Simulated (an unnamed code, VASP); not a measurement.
# GeS3: VASP beside the unnamed code

```
Ge S
1.0
     4.15638    0.00000    0.00000
     0.00000    4.15638    0.00000
     0.00000    0.00000    4.15638
Ge S
1 3
Cartesian
  0.0000 0.0000 0.0000
  0.0000 2.0782 2.0782
  2.0782 0.0000 2.0782
  2.0782 2.0782 0.0000
```

Alike in both runs: functional PBE; k mesh 4 × 4 × 4; occupations gaussian, width 0.1 eV; no spin polarisation.

The unnamed code relaxed the structure, and its values are those at the end. VASP's run is a single point on that final structure, the one shown.

|  | VASP | unnamed code |
| --- | --- | --- |
| version | VASP 6.6.1 | unnamed code |
| potentials or method | VASP PAW PBE potentials, release 64 (Ge_d, S) | scalar-relativistic, plane waves, PAW |
| plane-wave cutoff (eV) | 520 | 420 |
| valence electrons in the cell | 32 | 32 |

|  | VASP | unnamed code | unnamed code less VASP |
| --- | --- | --- | --- |
| gap on the k mesh at the Fermi level (eV) | none | none | - |
| pressure (GPa) | -0.3 | -0.2 | +0.08 |

A gap of «none» marks a metal or a gap that the smearing closes. With one functional, cell and mesh, what is left measures potentials, basis and numerics.

The k mesh is coarse, so the values compare programs but aren't converged.

Run times:

|  | VASP | unnamed code |
| --- | --- | --- |
| wall time | not given | 3.8 s |
| run on | 1 core | 1 thread |
| processor | Intel Xeon 6975P-C (Granite Rapids) | Intel Xeon 6975P-C (Granite Rapids) |
| launch command | `mpirun -np 1 vasp_std > vasp.out` | `dft run input.yaml --threads 1 --pin off --max-ram 2560MiB --backend cpu --events-out ev --progress --plain --runs-dir out` |

Each time is that of a single run on a shared host, so it is rough. The unnamed code's time covers its whole relaxation, of 4 steps. The unnamed code was a development build.
